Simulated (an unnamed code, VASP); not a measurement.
**Ta: VASP beside the unnamed code**

```
Ta
1.0
     3.25285    0.00000    0.00000
     0.00000    3.25285    0.00000
     0.00000    0.00000   20.21340
Ta
4
Direct
  0.50000 0.50000 0.19789
  0.00000 0.00000 0.27835
  0.50000 0.50000 0.35802
  0.00000 0.00000 0.43107
```

Alike in both runs: task single point; functional LDA; k mesh 8 × 8 × 1; occupations gaussian, width 0.1 eV; no spin polarisation.

|  | VASP | unnamed code |
| --- | --- | --- |
| version | VASP 6.6.1 | unnamed code |
| potentials or method | VASP PAW LDA potentials, release 64 (Ta_pv), cutoff 520 eV | scalar-relativistic, plane waves, PAW |
| valence electrons in the cell | 44 | 52 |

```csv
,VASP,unnamed code,unnamed code less VASP
gap on the k mesh at the Fermi level (eV),none,none,-
rms of the force components (eV/Å),0.319,0.325,+0.0056
"work function, face that differs most (eV)",4.22,4.23,+0.003
```

LDA's correlation is that of Perdew and Zunger in VASP and of Perdew and Wang (1992) in the unnamed code. Atom by atom the forces differ by 0.024 eV/Å (rms over components). A gap of «none» marks a metal or a gap that the smearing closes. VASP's potentials hold 44 valence electrons a cell and the unnamed code's 52, so a difference there can come from the potentials and not from the codes. The unnamed code's warnings: vacuum below fermi.

Spin-orbit coupling is off throughout.

Time and hardware:

- unnamed code: 9.1 s of wall time on 1 thread of an Arm Neoverse V2, started by `dft run input.yaml --threads 1 --pin off --max-ram 3072MiB --backend cpu --events-out ev --progress --plain --runs-dir out`.

Each time is that of a single run on a shared host, so it is rough. A run may also have computed things that aren't shown. The unnamed code was a development build. These times show the scale of the cost.
